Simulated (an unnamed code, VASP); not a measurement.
# LiP2 in VASP and in the unnamed code

```
Li P
1.0
     4.74684    0.00000    0.00000
    -2.37342    4.11088    0.00000
     0.00000    0.00000    7.84153
Li P
3 6
Direct
  0.00000 0.00000 0.00000
  0.00000 0.00000 0.33333
  0.00000 0.00000 0.66667
  0.50000 0.50000 0.80638
  0.50000 0.00000 0.13972
  0.00000 0.50000 0.47305
  0.50000 0.50000 0.52695
  0.00000 0.50000 0.19362
  0.50000 0.00000 0.86028
```

Alike in both runs: functional PBE; k mesh 12 × 12 × 6; occupations gaussian, width 0.1 eV; no spin polarisation.

The unnamed code relaxed the structure, and its values are those at the end. VASP's run is a single point on that final structure, the one shown.

|  | VASP | unnamed code |
| --- | --- | --- |
| version | VASP 6.6.1 | unnamed code |
| potentials or method | VASP PAW PBE potentials, release 64 (Li_sv, P) | scalar-relativistic, plane waves, PAW |
| plane-wave cutoff (eV) | 520 | 420 |
| valence electrons in the cell | 39 | 39 |

|  | VASP | unnamed code | unnamed code less VASP |
| --- | --- | --- | --- |
| gap on the k mesh at the Fermi level (eV) | none | none | - |
| rms of the force components (eV/Å) | 0.018 | 0.000 | -0.0173 |

A gap of «none» marks a metal or a gap that the smearing closes.

Noted on VASP's run: the cutoff is under 1.25 times that of the potentials, so the pressure is a little rough.

Time and hardware:

- unnamed code: 191 s of wall time on 1 thread of an Arm Neoverse V1, started by `dft run input.yaml --threads 1 --pin off --max-ram 2560MiB --backend cpu --events-out ev --progress --plain --runs-dir out`.

Each run was timed once on a shared host, so it is rough. The unnamed code's time covers its whole relaxation, of 5 steps. The unnamed code was a development build. These times show the scale of the cost.
